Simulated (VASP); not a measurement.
Crystal: AsPb.

```
As Pb
1.0
     0.00000    3.11813    3.11813
     3.11813    0.00000    3.11813
     3.11813    3.11813    0.00000
As Pb
1 1
Direct
  0.00000 0.00000 0.00000
  0.75000 0.75000 0.75000
```

The cell was generated, and may not be a known phase.

| Property | Result |
| --- | --- |
| Program | VASP 6.6.1 |
| Task | relaxation of cell and atoms |
| Functional | PBE |
| Potentials or basis | VASP PAW PBE potentials, release 64 (As, Pb_d) |
| Cutoff | 500 eV |
| k mesh | 6 × 6 × 6 |
| Occupations | gaussian, width 0.1 eV |
| Spin | no spin polarisation |

At the start: pressure 10.1 GPa; volume 30.32 Å³/atom.

Where does the relaxation end?

Over 3 steps the energy falls by 174.3 meV/atom and the volume is 36.74 Å³/atom (+21.2 %); space group F-43m (No. 216, to 0.1 Å) before and after.

The path:
```csv
step,energy change (eV),largest force (eV/Å),pressure (GPa),volume (Å³)
1,0.0000,0.0000,10.11,60.63
2,-0.3093,0.0000,-2.16,79.02
3,-0.3485,0.0000,0.05,73.48
```

Final structure:
```xyz
2
Lattice="0.0000 3.3244 3.3244 3.3244 0.0000 3.3244 3.3244 3.3244 0.0000" Properties=species:S:1:pos:R:3 pbc="T T T"
As    0.0000    0.0000    0.0000
Pb    4.9865    4.9865    4.9865
```

Caveat: the volume moved by over 15 % at a fixed basis, so the end points are rough; an odd number of electrons without spin polarisation forces a metal; a magnetic or distorted state may lie lower.

Timing: the PBE cell relaxation behind this (2 atoms in its input) took 39 s (wall time) on one MPI rank of Intel Xeon 8481C. The command was `mpirun -np 1 vasp_std > vasp.out`. The host was shared with other jobs.
